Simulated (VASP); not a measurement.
**TiGe: single point with PBE**

Crystal: TiGe.

```
CELL_PARAMETERS angstrom
0.00000 2.77167 2.77167
2.77167 0.00000 2.77167
2.77167 2.77167 0.00000
ATOMIC_POSITIONS crystal
Ti 0.00000 0.00000 0.00000
Ge 0.25000 0.25000 0.25000
```

| Item | Value |
| --- | --- |
| Program | VASP 6.6.1 |
| Task | single point |
| Functional | PBE |
| Potentials or basis | VASP PAW PBE potentials, release 64 (Ti_sv, Ge_d) |
| Cutoff | 500 eV |
| k mesh | 10 × 10 × 10 |
| Occupations | gaussian, width 0.01 eV |
| Spin | no spin polarisation |

```yaml
Pressure: 13.0 GPa
Band_gap_on_the_k_mesh: zero (filled and empty bands touch)
```

Levels at points of the mesh, in eV from the Fermi level:
```
           k point  band 11  band 12  band 13  band 14  band 15  band 16
(0.00, 0.00, 0.00)    -1.22    -1.22    -1.22     1.16     1.16     5.70
(0.50, 0.00, 0.00)    -3.02    -0.91    -0.91     1.41     1.41     1.70
(0.50, 0.50, 0.00)    -3.13    -0.01     0.00     0.00     1.62     2.08
```

Wall time 63 s on 1 thread of Intel(R) Xeon(R) Processor (Emerald Rapids), on a shared host, peak memory 0.19 GiB.

Caveat: the cell stands under pressure.
